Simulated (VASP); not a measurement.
A run of VASP 6.6.1:

POSCAR

```
NbAu2
1.0
    4.6140346196      0.0000000000      0.0000000000
   -2.3070173098      3.9958711945      0.0000000000
    0.0000000000      0.0000000000      2.7158967800
Nb Au
1 2
Direct
    0.0000000000      0.0000000000      0.0000000000
    0.3333333333      0.6666666667      0.5000000000
    0.6666666667      0.3333333333      0.5000000000
```

INCAR.step1

```
PREC = Accurate
ENCUT = 600
ISMEAR = 0
SIGMA = 0.1
LREAL = False
LASPH = True
NELM = 80
GGA = PE
ALGO = Normal
EDIFF = 1E-4
LWAVE = True
LCHARG = False
KPAR = 4
```

Contents of INCAR.step2:

```
PREC = Accurate
ENCUT = 600
EDIFF = 1E-7
ISMEAR = 0
SIGMA = 0.1
LREAL = False
LASPH = True
NELM = 80
ALGO = Normal
ISIF = 4
LWAVE = False
LCHARG = False
METAGGA = R2SCAN
LMIXTAU = True
IBRION = 2
NSW = 50
EDIFFG = -0.01
ISTART = 1
KPAR = 4
```

Contents of KPOINTS:

```
Automatic mesh
0
Gamma
  12 12 16
```

Potentials or basis: VASP PAW PBE potentials, release 64 (Nb_sv, Au).

Run with:

```bash
$ cat potpaw_PBE.64/Nb_sv/POTCAR potpaw_PBE.64/Au/POTCAR > POTCAR
$ cp INCAR.step1 INCAR
$ mpirun -np 4 vasp_std > vasp.out
$ cp INCAR.step2 INCAR
$ mpirun -np 4 vasp_std > vasp.out
```

Hardware: 4 MPI ranks on Oxide Virtual Turin-like Processor, on a shared host.

Problem. Estimate the wall time of this run.

Solution. It took 11 min on 4 MPI ranks on Oxide Virtual Turin-like Processor, with other jobs on the host, peak memory 0.35 GiB a rank. Counts: k points 171, ion steps 2.
